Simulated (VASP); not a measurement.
# Li (Pm-3m) in VASP: relaxation of cell and atoms with r2SCAN

Aim: the relaxation of cell and atoms of Li with r2SCAN.

Everything below comes from runs of VASP 6.6.1. Logs are shortened: lines on timing, memory, paths and dates and some standing lists are left out, and cuts for length are marked.

## (1) The cell of the first run

It takes space group Pm-3m (No. 221, cubic). Conventional cell: a = 2.758 Å, b = 2.758 Å, c = 2.758 Å, α = 90.00°, β = 90.00°, γ = 90.00°. Within 3.6 Å of Li (site symmetry m-3m) lie 6 Li at 2.76 Å.

This isn't the form of Li at room conditions, which is bcc.

## (2) Relaxation of cell and atoms, r2SCAN

File POSCAR:

```
Li
1.0
    2.7575457573      0.0000000000      0.0000000000
    0.0000000000      2.7575457573      0.0000000000
    0.0000000000      0.0000000000      2.7575457573
Li
1
Direct
    0.0000000000      0.0000000000      0.0000000000
```

File INCAR.step1:

```
SYSTEM = Li
  PREC = Accurate
  ENCUT = 830
  ISMEAR = 0
  SIGMA = 0.1
  LREAL = .FALSE.
  LASPH = .TRUE.
  NELM = 120
  GGA = PE
  ALGO = Normal
  EDIFF = 1E-5
  LWAVE = .TRUE.
  LCHARG = .FALSE.
  GGA_COMPAT = .FALSE.
  IBRION = 2
  ISIF = 3
  EDIFFG = -0.005
  NELMIN = 4
  NSW = 100
```

File INCAR.step2:

```
SYSTEM = Li
  PREC = Accurate
  ENCUT = 830
  EDIFF = 1E-7
  ISMEAR = 0
  SIGMA = 0.1
  LREAL = .FALSE.
  LASPH = .TRUE.
  NELM = 120
  ALGO = Normal
  ISIF = 3
  LWAVE = .FALSE.
  LCHARG = .FALSE.
  METAGGA = R2SCAN
  LMIXTAU = .TRUE.
  IBRION = 2
  NSW = 60
  EDIFFG = -0.02
  ISTART = 1
  GGA_COMPAT = .FALSE.
  NELMIN = 4
```

File KPOINTS:

```
Automatic mesh
0
G
  6 6 6
  0 0 0
```

Potentials or basis: VASP PAW PBE potentials, release 64 (Li_sv).

The run is started by

```bash
$ cat potpaw_PBE.64/Li_sv/POTCAR > POTCAR
$ cp INCAR.step1 INCAR
$ mpirun -np 1 vasp_std > vasp.out
$ cp INCAR.step2 INCAR
$ mpirun -np 1 vasp_std > vasp.out
```

OUTCAR:

```text
SYSTEM = Li
   PREC = Accurate
   ENCUT = 830
   EDIFF = 1E-7
   ISMEAR = 0
   LREAL = .FALSE.
   LASPH = .TRUE.
   NELM = 120
   ISIF = 3
   METAGGA = R2SCAN
   IBRION = 2
   NSW = 60
   EDIFFG = -0.02
   ISTART = 1
   NELMIN = 4

 ion  position               nearest neighbor table
   1  0.000  0.000  0.000-

  LATTYP: Found a simple cubic cell.
 ALAT       =     2.7575457573

  Lattice vectors:

 A1 = (   2.7575457573,   0.0000000000,   0.0000000000)
 A2 = (   0.0000000000,   2.7575457573,   0.0000000000)
 A3 = (   0.0000000000,   0.0000000000,   2.7575457573)

Analysis of symmetry for initial positions (statically):
=====================================================================
 Subroutine PRICEL returns:
 Original cell was already a primitive cell.

 Routine SETGRP: Setting up the symmetry group for a
 simple cubic supercell.

 Subroutine GETGRP returns: Found 48 space group operations
 (whereof 48 operations were pure point group operations)
 out of a pool of 48 trial point group operations.

The static configuration has the point symmetry O_h .

Analysis of symmetry for dynamics (positions and initial velocities):
=====================================================================
 Subroutine PRICEL returns:
 Original cell was already a primitive cell.

 Routine SETGRP: Setting up the symmetry group for a
 simple cubic supercell.

 Subroutine GETGRP returns: Found 48 space group operations
 (whereof 48 operations were pure point group operations)
 out of a pool of 48 trial point group operations.

The dynamic configuration has the point symmetry O_h .

 Subroutine INISYM returns: Found 48 space group operations
 (whereof 48 operations are pure point group operations),
 and found     1 'primitive' translations

----------------------------------------------------------------------------------------

                                     Primitive cell

  volume of cell :      20.9685

  direct lattice vectors                    reciprocal lattice vectors
     2.757545757  0.000000000  0.000000000     0.362641308  0.000000000  0.000000000
     0.000000000  2.757545757  0.000000000     0.000000000  0.362641308  0.000000000
     0.000000000  0.000000000  2.757545757     0.000000000  0.000000000  0.362641308

  length of vectors
     2.757545757  2.757545757  2.757545757     0.362641308  0.362641308  0.362641308

  position of ions in fractional coordinates (direct lattice)
     0.000000000  0.000000000  0.000000000

  ion indices of the primitive-cell ions
   primitive index   ion index
                 1           1

----------------------------------------------------------------------------------------

 KPOINTS: Automatic mesh

Automatic generation of k-mesh.
 Grid dimensions read from file:
 generate k-points for:    6    6    6

 Generating k-lattice:

  Cartesian coordinates                     Fractional coordinates (reciprocal lattice)
     0.060440218  0.000000000  0.000000000     0.166666667  0.000000000  0.000000000
     0.000000000  0.060440218  0.000000000     0.000000000  0.166666667  0.000000000
     0.000000000  0.000000000  0.060440218     0.000000000  0.000000000  0.166666667

  Length of vectors
     0.060440218  0.060440218  0.060440218

  Shift w.r.t. Gamma in fractional coordinates (k-lattice)
     0.000000000  0.000000000  0.000000000

 Subroutine IBZKPT returns following result:
 ===========================================

 Found     20 irreducible k-points:

 Following reciprocal coordinates:
            Coordinates               Weight
  0.000000  0.000000  0.000000      1.000000
  0.166667  0.000000  0.000000      6.000000
  0.333333  0.000000  0.000000      6.000000
  0.500000  0.000000  0.000000      3.000000
  0.166667  0.166667  0.000000     12.000000
  0.333333  0.166667  0.000000     24.000000
[... 12 lines left out ...]
  0.500000  0.500000  0.333333      6.000000
  0.500000  0.500000  0.500000      1.000000
   k-points           NKPTS =     20   k-points in BZ     NKDIM =     20   number of bands    NBANDS=      5
   number of dos      NEDOS =    301   number of ions     NIONS =      1
   total plane-waves  NPLWV =  21952
   dimension x,y,z NGX =    28 NGY =   28 NGZ =   28
   dimension x,y,z NGXF=    56 NGYF=   56 NGZF=   56
   ions per type =               1
   NGX,Y,Z   is equivalent  to a cutoff of  16.88, 16.88, 16.88 a.u.
   NGXF,Y,Z  is equivalent  to a cutoff of  33.76, 33.76, 33.76 a.u.
 SYSTEM =  Li
   PREC   = accura    normal or accurate (medium, high low for compatibility)
   ISTART =      1    job   : 0-new  1-cont  2-samecut
   ICHARG =      0    charge: 1-file 2-atom 10-const
   ISPIN  =      1    spin polarized calculation?
   LNONCOLLINEAR =      F non collinear calculations
   LSORBIT =      F    spin-orbit coupling
   LASPH  =      T    aspherical Exc in radial PAW
   ENCUT  =  830.0 eV  61.00 Ry    7.81 a.u.   6.48  6.48  6.48*2*pi/ulx,y,z
   NELM   =    120;   NELMIN=  4; NELMDL=  0     # of ELM steps
   EDIFF  = 0.1E-06   stopping-criterion for ELM
   LREAL  =      F    real-space projection
   EDIFFG = -.2E-01   stopping-criterion for IOM
   NSW    =     60    number of steps for IOM
   IBRION =      2    ionic relax: 0-MD 1-quasi-New 2-CG
   NFREE  =      1    steps in history (QN), initial steepest desc. (CG)
   ISIF   =      3    stress and relaxation
   ISYM   =      2    0-nonsym 1-usesym 2-fastsym
   POTIM  = 0.5000    time-step for ionic-motion
   TEBEG  =    0.0;   TEEND  =   0.0 temperature during run
   PSTRESS=    0.0 pullay stress
   NELECT =       3.0000    total number of electrons
   NUPDOWN=      -1.0000    fix difference up-down
   EMIN   =  10.00;   EMAX   =-10.00  energy-range for DOS
   EFERMI =   0.00;   METHOD = LEGACY
   ISMEAR =     0;   SIGMA  =   0.10  broadening in eV -4-tet -1-fermi 0-gaus
   EFERMI_NEDOS =   21; number of points for ismear=-14 and -15
   IALGO  =     38    algorithm
   IMIX   =      4    mixing-type and parameters
     AMIX     =   0.40;   BMIX     =  1.00
     AMIX_MAG =   1.60;   BMIX_MAG =  1.00
  volume/ion in A,a.u.               =      20.97       141.50
  Fermi-wavevector in a.u.,A,eV,Ry     =   0.856234  1.618048  9.974932  0.733137
  Thomas-Fermi vector in A             =   1.973105
   LORBIT       =      0    0 simple, 1 ext, 2 COOP (PROOUT), +10 PAW based schemes
   METAGGA = R2SCAN    functional components
   LHFCALC =     F    Hartree Fock is set to
   AEXX    =    0.0000 exact exchange contribution
   IVDW    =     0    specifies the selected vdW correction
   LEPSILON=     F    determine dielectric tensor
   LRPA    =     F    only Hartree local field effects (RPA)
 conjugate gradient relaxation of ions
 non-spin polarized calculation
 Gauss-broadening in eV      SIGMA  =   0.10
  energy-cutoff  :      830.00
  volume of cell :       20.97
 maximum number of plane-waves:      1155
 NGX is ok and might be reduce to    28

 number of electron       3.0000004 magnetization

 Free energy of the ion-electron system (eV)
  ---------------------------------------------------
  ext. energy  EPLUGINS =         0.00000000
  ---------------------------------------------------
  free energy    TOTEN  =        -2.25933916 eV

  energy without entropy =       -2.25932197  energy(sigma->0) =       -2.25933057

 E-fermi :   0.6390     XC(G=0):  -7.3524

 val. band max:        0.3942270338   @ k =   0.3333   0.3333   0.0000
 cond. band min:       0.8990039114   @ k =   0.3333   0.3333   0.1667
 fundamental gap:      0.5047768776
 Fermi energy:         0.6389901892

 k-point     1 :       0.0000    0.0000    0.0000
  band No.  band energies     occupation
      1     -47.9259      2.00000
      2      -3.2110      2.00000
      3      13.4658      0.00000
      4      13.4658      0.00000
      5      13.4658      0.00000

 k-point     2 :       0.1667    0.0000    0.0000
  band No.  band energies     occupation
      1     -47.9209      2.00000
      2      -2.7695      2.00000
      3       9.0749      0.00000
      4      13.9896      0.00000
      5      13.9896      0.00000

 k-point     3 :       0.3333    0.0000    0.0000
  band No.  band energies     occupation
      1     -47.9111      2.00000
      2      -1.5029      2.00000
      3       4.9148      0.00000
      4      15.4534      0.00000
      5      15.4534      0.00000

 k-point     4 :       0.5000    0.0000    0.0000
  band No.  band energies     occupation
      1     -47.9061      2.00000
      2      -0.2267      2.00000
      3       2.6699      0.00000
      4      16.7788      0.00000
      5      16.7788      0.00000

 k-point     5 :       0.1667    0.1667    0.0000
  band No.  band energies     occupation
      1     -47.9161      2.00000
      2      -2.3175      2.00000
      3       8.5697      0.00000
      4      10.9128      0.00000
      5      14.5106      0.00000

 k-point     6 :       0.3333    0.1667    0.0000
  band No.  band energies     occupation
      1     -47.9064      2.00000
      2      -1.0152      2.00000
      3       5.1683      0.00000
      4      11.7046      0.00000
      5      15.9624      0.00000
[... 81 lines left out ...]
 k-point    17 :       0.3333    0.3333    0.3333
  band No.  band energies     occupation
      1     -47.8837      2.00000
      2       2.3658      0.00000
      3       7.2666      0.00000
      4       7.2666      0.00000
      5      11.7773      0.00000

 k-point    18 :       0.5000    0.3333    0.3333
  band No.  band energies     occupation
      1     -47.8792      2.00000
      2       4.2451      0.00000
      3       5.1443      0.00000
      4       8.9323      0.00000
      5      11.3714      0.00000

 k-point    19 :       0.5000    0.5000    0.3333
  band No.  band energies     occupation
      1     -47.8748      2.00000
      2       6.1118      0.00000
      3       6.1118      0.00000
      4       8.1614      0.00000
      5       8.7174      0.00000

 k-point    20 :       0.5000    0.5000    0.5000
  band No.  band energies     occupation
      1     -47.8705      2.00000
      2       7.7902      0.00000
      3       7.7902      0.00000
      4       7.7902      0.00000
      5      11.0252      0.00000

------------------------ aborting loop because EDIFF is reached ----------------------------------------

  FORCE on cell =-STRESS in cart. coord.  units (eV):
  Direction    XX          YY          ZZ          XY          YZ          ZX
  --------------------------------------------------------------------------------------
  -------------------------------------------------------------------------------------
  Total        0.0020977      0.0020977      0.0020977     -0.0000000      0.0000000     -0.0000000
  in kB        0.1602835      0.1602835      0.1602835     -0.0000000      0.0000000     -0.0000000
  external PRESSURE =       0.1602835 kB  Pullay stress =       0.0000000 kB

 VOLUME and BASIS-vectors are now :
 -----------------------------------------------------------------------------
  energy-cutoff  :      830.00
  volume of cell :       20.97
      direct lattice vectors                 reciprocal lattice vectors
     2.757545757  0.000000000  0.000000000     0.362641308  0.000000000  0.000000000
     0.000000000  2.757545757  0.000000000     0.000000000  0.362641308  0.000000000
     0.000000000  0.000000000  2.757545757     0.000000000  0.000000000  0.362641308

 POSITION                                       TOTAL-FORCE (eV/Angst)
 -----------------------------------------------------------------------------------
      0.00000      0.00000      0.00000         0.000000      0.000000      0.000000
 -----------------------------------------------------------------------------------
    total drift:                               -0.000000     -0.000000     -0.000000

  FREE ENERGIE OF THE ION-ELECTRON SYSTEM (eV)
  ---------------------------------------------------
  free  energy   TOTEN  =        -2.2593391635 eV

  energy  without entropy=       -2.2593219672  energy(sigma->0) =       -2.25933057

 reached required accuracy - stopping structural energy minimisation
```

Run time: 46 s. Hardware: 1 thread of Intel Xeon 8481C, shared host; peak memory 0.15 GiB.

Results:

```yaml
Free_energy: -2.2593 eV
Pressure_after_relaxing: 0.0 GPa
Band_gap_on_the_k_mesh: zero (an odd number of electrons rules out a gap without spin polarisation)
```

Final structure:
```
Li
1.0
     2.75755    0.00000    0.00000
     0.00000    2.75755    0.00000
     0.00000    0.00000    2.75755
Li
1
Direct
  0.00000 0.00000 0.00000
```

Caveat: the k points lie up to 0.38 Å⁻¹ apart in the final cell, too coarse for converged energies and pressures of a metal; the PAW data sets were made with another functional, which shifts forces and pressure a little.

The gap in the log of VASP goes by the Fermi energy; the results here count the filled bands.